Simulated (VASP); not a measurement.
# VMo3S8 (P-3m1) in VASP: single point with PBE

Aim: the single point of VMo3S8 with PBE.

All numbers are computed with VASP 6.6.1; they aren't measurements. Logs are shortened: lines on timing, memory, paths and dates and some standing lists are left out, and cuts for length are marked.

## (1) The cell of the first run

It takes space group P-3m1 (No. 164, trigonal). The conventional cell has a = 3.201 Å, b = 3.201 Å, c = 27.054 Å, α = 90.00°, β = 90.00°, γ = 120.00°. V (site symmetry -3m) has 6 S at 2.36 Å and 6 V at 3.20 Å within 3.3 Å. Mo (site symmetry 3m) has 6 S at 2.43 Å and 6 Mo at 3.20 Å within 3.3 Å. Within 3.3 Å of Mo (site symmetry -3m) lie 6 S at 2.43 Å and 6 Mo at 3.20 Å. Within 3.3 Å of S (site symmetry 3m) lie 3 Mo at 2.43 Å and 6 S at 3.20 Å. Within 3.3 Å of S (site symmetry 3m) lie 3 Mo at 2.43 Å and 6 S at 3.20 Å. Within 3.3 Å of S (site symmetry 3m) lie 3 Mo at 2.43 Å and 6 S at 3.20 Å. Within 3.3 Å of S (site symmetry 3m) lie 3 V at 2.36 Å and 6 S at 3.20 Å.

## (2) Single point, PBE, collinear spin, ferrimagnetic start

Contents of INCAR:

```
SYSTEM = VMo3S8
ALGO     = Normal         ! electronic algorithm
EDIFF    = 1E-7           ! SCF threshold, eV
ENCUT    = 520            ! plane-wave cutoff, eV
GGA      = PE             ! functional
ISIF     = 2              ! what is computed and relaxed
ISMEAR   = 0              ! smearing method
ISPIN    = 2              ! spin polarisation
LASPH    = .True.         ! aspherical terms in the spheres
LCHARG   = .False.        ! write CHGCAR
LMAXMIX  = 4              ! l up to which the mixer works
LORBIT   = 11             ! projections on sites
LREAL    = .False.        ! projectors in reciprocal space
LWAVE    = .False.        ! write WAVECAR
MAGMOM   = -2 1 1 1 0 0 0 0 0 0 0 0 ! initial moments
NBANDS   = 68             ! bands
NELM     = 150            ! most SCF steps
PREC     = Accurate       ! precision mode
SIGMA    = 0.1            ! smearing width, eV
```

Contents of KPOINTS:

```
k-points
0
Gamma
  6 6 1
  0 0 0
```

Contents of POSCAR:

```
VMo3S8
1.0
    3.2006140848      0.0000000000      0.0000000000
   -1.6003070424      2.7718131052      0.0000000000
    0.0000000000      0.0000000000     27.0544120331
V Mo S
1 3 8
Direct
    0.0000000000      0.0000000000      0.0000000000
    0.0000000000      0.0000000000      0.2449513274
    0.0000000000      0.0000000000      0.5000000000
    0.0000000000      0.0000000000      0.7550486726
    0.6666666667      0.3333333333      0.1867825505
    0.6666666667      0.3333333333      0.4417818220
    0.6666666667      0.3333333333      0.6968278145
    0.6666666667      0.3333333333      0.9459209480
    0.3333333333      0.6666666667      0.0540790520
    0.3333333333      0.6666666667      0.3031721855
    0.3333333333      0.6666666667      0.5582181780
    0.3333333333      0.6666666667      0.8132174495
```

Potentials or basis: VASP PAW PBE potentials, release 64 (V_sv, Mo_sv, S).

On the command line:

```console
$ cat potpaw_PBE.64/V_sv/POTCAR potpaw_PBE.64/Mo_sv/POTCAR potpaw_PBE.64/S/POTCAR > POTCAR
$ mpirun -np 1 vasp_std > vasp.out
```

OUTCAR:

```text
SYSTEM = VMo3S8
   EDIFF = 1E-7
   ENCUT = 520
   GGA = PE
   ISIF = 2
   ISMEAR = 0
   ISPIN = 2
   LASPH = .True.
   LORBIT = 11
   LREAL = .False.
   NELM = 150
   PREC = Accurate

 ion  position               nearest neighbor table
   1  0.000  0.000  0.000-   8 2.36   9 2.36   8 2.36   9 2.36   8 2.36   9 2.36
   2  0.000  0.000  0.245-   5 2.43   5 2.43   5 2.43  10 2.43  10 2.43  10 2.43
   3  0.000  0.000  0.500-   6 2.43  11 2.43   6 2.43  11 2.43   6 2.43  11 2.43
   4  0.000  0.000  0.755-  12 2.43  12 2.43  12 2.43   7 2.43   7 2.43   7 2.43
   5  0.667  0.333  0.187-   2 2.43   2 2.43   2 2.43
   6  0.667  0.333  0.442-   3 2.43   3 2.43   3 2.43
   7  0.667  0.333  0.697-   4 2.43   4 2.43   4 2.43
   8  0.667  0.333  0.946-   1 2.36   1 2.36   1 2.36
   9  0.333  0.667  0.054-   1 2.36   1 2.36   1 2.36
  10  0.333  0.667  0.303-   2 2.43   2 2.43   2 2.43
  11  0.333  0.667  0.558-   3 2.43   3 2.43   3 2.43
  12  0.333  0.667  0.813-   4 2.43   4 2.43   4 2.43

  LATTYP: Found a hexagonal cell.
 ALAT       =     3.2006140848
 C/A-ratio  =     8.4528816397

  Lattice vectors:

 A1 = (   3.2006140848,   0.0000000000,   0.0000000000)
 A2 = (  -1.6003070424,   2.7718131052,   0.0000000000)
 A3 = (   0.0000000000,   0.0000000000,  27.0544120331)

Analysis of symmetry for initial positions (statically):
=====================================================================
 Subroutine PRICEL returns:
 Original cell was already a primitive cell.

 Routine SETGRP: Setting up the symmetry group for a
 hexagonal supercell.

 Subroutine GETGRP returns: Found 12 space group operations
 (whereof 12 operations were pure point group operations)
 out of a pool of 24 trial point group operations.

The static configuration has the point symmetry D_3d.

Analysis of symmetry for dynamics (positions and initial velocities):
=====================================================================
 Subroutine PRICEL returns:
 Original cell was already a primitive cell.

 Routine SETGRP: Setting up the symmetry group for a
 hexagonal supercell.

 Subroutine GETGRP returns: Found 12 space group operations
 (whereof 12 operations were pure point group operations)
 out of a pool of 24 trial point group operations.

The dynamic configuration has the point symmetry D_3d.

Analysis of structural, dynamic, and magnetic symmetry:
=====================================================================
 Subroutine PRICEL returns:
 Original cell was already a primitive cell.

 Routine SETGRP: Setting up the symmetry group for a
 hexagonal supercell.

 Subroutine GETGRP returns: Found 12 space group operations
 (whereof 12 operations were pure point group operations)
 out of a pool of 24 trial point group operations.

The overall configuration has the point symmetry D_3d.

 Subroutine INISYM returns: Found 12 space group operations
 (whereof 12 operations are pure point group operations),
 and found     1 'primitive' translations

----------------------------------------------------------------------------------------

                                     Primitive cell

  volume of cell :     240.0133

  direct lattice vectors                    reciprocal lattice vectors
     3.200614085  0.000000000  0.000000000     0.312440042  0.180387343  0.000000000
    -1.600307042  2.771813105  0.000000000     0.000000000  0.360774685  0.000000000
     0.000000000  0.000000000 27.054412033     0.000000000  0.000000000  0.036962548

  length of vectors
     3.200614085  3.200614085 27.054412033     0.360774685  0.360774685  0.036962548

  position of ions in fractional coordinates (direct lattice)
     0.000000000  0.000000000  0.000000000
     0.000000000  0.000000000  0.244951327
     0.000000000  0.000000000  0.500000000
     0.000000000  0.000000000  0.755048673
     0.666666667  0.333333333  0.186782550
     0.666666667  0.333333333  0.441781822
     0.666666667  0.333333333  0.696827814
     0.666666667  0.333333333  0.945920948
     0.333333333  0.666666667  0.054079052
     0.333333333  0.666666667  0.303172186
     0.333333333  0.666666667  0.558218178
     0.333333333  0.666666667  0.813217450

  ion indices of the primitive-cell ions
   primitive index   ion index
                 1           1
                 2           2
                 3           3
                 4           4
                 5           5
                 6           6
[... 63 lines left out ...]
   NSW    =      0    number of steps for IOM
   IBRION =     -1    ionic relax: 0-MD 1-quasi-New 2-CG
   NFREE  =      0    steps in history (QN), initial steepest desc. (CG)
   ISIF   =      2    stress and relaxation
   ISYM   =      2    0-nonsym 1-usesym 2-fastsym
   POTIM  = 0.5000    time-step for ionic-motion
   TEBEG  =    0.0;   TEEND  =   0.0 temperature during run
   PSTRESS=    0.0 pullay stress
   NELECT =     103.0000    total number of electrons
   NUPDOWN=      -1.0000    fix difference up-down
   EMIN   =  10.00;   EMAX   =-10.00  energy-range for DOS
   EFERMI =   0.00;   METHOD = LEGACY
   ISMEAR =     0;   SIGMA  =   0.10  broadening in eV -4-tet -1-fermi 0-gaus
   EFERMI_NEDOS =   21; number of points for ismear=-14 and -15
   IALGO  =     38    algorithm
   IMIX   =      4    mixing-type and parameters
     AMIX     =   0.40;   BMIX     =  1.00
     AMIX_MAG =   1.60;   BMIX_MAG =  1.00
  volume/ion in A,a.u.               =      20.00       134.97
  Fermi-wavevector in a.u.,A,eV,Ry     =   1.234835  2.333499 20.746388  1.524816
  Thomas-Fermi vector in A             =   2.369509
   LORBIT       =     11    0 simple, 1 ext, 2 COOP (PROOUT), +10 PAW based schemes
   GGA     = PE    functional components
   LHFCALC =     F    Hartree Fock is set to
   AEXX    =    0.0000 exact exchange contribution
   IVDW    =     0    specifies the selected vdW correction
   LEPSILON=     F    determine dielectric tensor
   LRPA    =     F    only Hartree local field effects (RPA)
 spin polarized calculation
 Gauss-broadening in eV      SIGMA  =   0.10
  energy-cutoff  :      520.00
  volume of cell :      240.01
 maximum number of plane-waves:      6534
 NGX is ok and might be reduce to    24

 number of electron     103.0000013 magnetization       0.1632678

 number of electron     103.0000013 magnetization      -0.6201953

 Free energy of the ion-electron system (eV)
  ---------------------------------------------------
  ext. energy  EPLUGINS =         0.00000000
  ---------------------------------------------------
  free energy    TOTEN  =       -83.01564920 eV

  energy without entropy =      -83.00233495  energy(sigma->0) =      -83.00899207

 E-fermi :   5.8433     XC(G=0):  -9.9446

 val. band max:        5.8125424050   @ k =   0.3333   0.1667   0.0000
 cond. band min:       5.8662921739   @ k =   0.0000   0.0000   0.0000
 fundamental gap:      0.0537497689
 Fermi energy:         5.8433004528

 spin component 1

 k-point     1 :       0.0000    0.0000    0.0000
  band No.  band energies     occupation
      1     -58.6614      1.00000
      2     -55.8682      1.00000
      3     -55.8498      1.00000
      4     -55.8498      1.00000
      5     -32.5058      1.00000
      6     -32.5058      1.00000
[... 451 lines left out ...]
     62       8.6396      0.00000
     63       9.0579      0.00000
 Fermi energy:         5.8433004528

 spin component 2

 k-point     1 :       0.0000    0.0000    0.0000
  band No.  band energies     occupation
      1     -59.2831      1.00000
      2     -55.8683      1.00000
      3     -55.8508      1.00000
      4     -55.8508      1.00000
      5     -33.0979      1.00000
      6     -33.0979      1.00000
[... 451 lines left out ...]
     62       8.4093      0.00000
     63       9.0497      0.00000
 [bands above 63 left out]

------------------------ aborting loop because EDIFF is reached ----------------------------------------

  FORCE on cell =-STRESS in cart. coord.  units (eV):
  Direction    XX          YY          ZZ          XY          YZ          ZX
  --------------------------------------------------------------------------------------
  -------------------------------------------------------------------------------------
  Total       -0.1226727     -0.1226727      0.2876632      0.0000000      0.0000000     -0.0000000
  in kB       -0.8188854     -0.8188854      1.9202576      0.0000000      0.0000000     -0.0000000
  external PRESSURE =       0.0941623 kB  Pullay stress =       0.0000000 kB

 VOLUME and BASIS-vectors are now :
 -----------------------------------------------------------------------------
  energy-cutoff  :      520.00
  volume of cell :      240.01
      direct lattice vectors                 reciprocal lattice vectors
     3.200614085  0.000000000  0.000000000     0.312440042  0.180387343  0.000000000
    -1.600307042  2.771813105  0.000000000     0.000000000  0.360774685  0.000000000
     0.000000000  0.000000000 27.054412033     0.000000000  0.000000000  0.036962548

 POSITION                                       TOTAL-FORCE (eV/Angst)
 -----------------------------------------------------------------------------------
      0.00000      0.00000      0.00000         0.000000     -0.000000     -0.000000
      0.00000      0.00000      6.62701         0.000000     -0.000000      0.008614
      0.00000      0.00000     13.52721         0.000000     -0.000000     -0.000000
      0.00000      0.00000     20.42740        -0.000000      0.000000     -0.008614
      1.60031      0.92394      5.05329        -0.000000      0.000000     -0.017016
      1.60031      0.92394     11.95215         0.000000      0.000000     -0.007159
      1.60031      0.92394     18.85227         0.000000     -0.000000     -0.009795
      1.60031      0.92394     25.59134        -0.000000     -0.000000     -0.014839
     -0.00000      1.84788      1.46308         0.000000      0.000000      0.014839
     -0.00000      1.84788      8.20215        -0.000000      0.000000      0.009795
     -0.00000      1.84788     15.10226        -0.000000      0.000000      0.007159
     -0.00000      1.84788     22.00112         0.000000     -0.000000      0.017016
 -----------------------------------------------------------------------------------
    total drift:                               -0.000000     -0.000000      0.000000

  FREE ENERGIE OF THE ION-ELECTRON SYSTEM (eV)
  ---------------------------------------------------
  free  energy   TOTEN  =       -83.0156492006 eV

  energy  without entropy=      -83.0023349479  energy(sigma->0) =      -83.00899207

 total charge

# of ion       s       p       d       tot
------------------------------------------
    1        2.254   6.251   3.023  11.528
    2        2.289   6.211   3.875  12.375
    3        2.288   6.211   3.874  12.373
    4        2.289   6.211   3.875  12.375
    5        1.366   2.321   0.000   3.687
    6        1.365   2.323   0.000   3.688
    7        1.365   2.323   0.000   3.688
    8        1.366   2.332   0.000   3.697
    9        1.366   2.332   0.000   3.697
   10        1.365   2.323   0.000   3.688
   11        1.365   2.323   0.000   3.688
   12        1.366   2.321   0.000   3.687
--------------------------------------------------
tot         20.044  43.482  14.646  78.172

 magnetization (x)

# of ion       s       p       d       tot
------------------------------------------
    1       -0.008  -0.006  -0.603  -0.617
    2       -0.000  -0.000  -0.001  -0.001
    3       -0.000  -0.000  -0.000  -0.000
    4       -0.000  -0.000  -0.001  -0.001
    5       -0.000  -0.000   0.000  -0.001
    6       -0.000  -0.000   0.000  -0.000
    7       -0.000  -0.000   0.000  -0.000
    8        0.001   0.030   0.000   0.031
    9        0.001   0.030   0.000   0.031
   10       -0.000  -0.000   0.000  -0.000
   11       -0.000  -0.000   0.000  -0.000
   12       -0.000  -0.000   0.000  -0.001
--------------------------------------------------
tot         -0.007   0.052  -0.606  -0.560
```

It took 15 min on 1 thread of Intel Xeon (Emerald Rapids), shared host; peak memory 0.53 GiB.

What came out:

| Quantity | Value |
| --- | --- |
| Free energy | -83.0156 eV |
| Pressure | 0.0 GPa |
| Largest force | 0.017 eV/Å |
| Net moment | -0.62 μB per cell |
| Site moments | V -0.62; Mo -0.00; S -0.00, +0.03 (each value once) μB |
| Valence electrons inside the program's atomic spheres | V 11.53; Mo 12.38, 12.37 (each value once); S 3.69, 3.70 (each value once) |

Forces on the atoms (eV/Å):
```
V    0.000  0.000  0.000
Mo   0.000  0.000  0.009
Mo   0.000  0.000  0.000
Mo   0.000  0.000 -0.009
S    0.000  0.000 -0.017
S    0.000  0.000 -0.007
S    0.000  0.000 -0.010
S    0.000  0.000 -0.015
S    0.000  0.000  0.015
S    0.000  0.000  0.010
S    0.000  0.000  0.007
S    0.000  0.000  0.017
```

Caveat: the k points lie up to 0.38 Å⁻¹ apart; this functional lacks dispersion, which binds layers or chains, so the pressure and a relaxed spacing across them are unreliable.
